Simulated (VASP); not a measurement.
Mo2Se, 3 atoms in the cell. The structure is cubic, space group Fm-3m (No. 225). The conventional cell has a = 6.820 Å, b = 6.820 Å, c = 6.820 Å, α = 90.00°, β = 90.00°, γ = 90.00°. Within 3.9 Å of Mo (site symmetry -43m) lie 4 Se at 2.95 Å and 6 Mo at 3.41 Å. Se (site symmetry m-3m) has 8 Mo at 2.95 Å within 3.9 Å. 

```yaml
Program: VASP 6.6.1
Task: single point
Functional: r2SCAN
Potentials_or_basis: VASP PAW PBE potentials, release 64 (Mo_sv, Se)
Cutoff: 550 eV
k_mesh: 9 × 9 × 9
Occupations: fermi-dirac, width 0.1 eV
Spin: no spin polarisation
Dipole_correction: no
Further_INCAR_settings: ALGO = Normal; EDIFF = 1e-06; NBANDS = 24
```

Potentials or basis: VASP PAW PBE potentials, release 64 (Mo_sv, Se).

Command:

```sh
$ cat potpaw_PBE.64/Mo_sv/POTCAR potpaw_PBE.64/Se/POTCAR > POTCAR
$ cp INCAR.step1 INCAR
$ mpirun -np 1 vasp_std > vasp.out
$ cp INCAR.step2 INCAR
$ mpirun -np 1 vasp_std > vasp.out
```

Hardware: 1 thread of Intel(R) Xeon(R) Processor (Emerald Rapids) (shared host).

**Question.** Estimate the wall time of this run.

**Answer.** Wall time 7.1 min on 1 thread of Intel(R) Xeon(R) Processor (Emerald Rapids) (shared host), peak memory 0.29 GiB. Counts: k points 35.
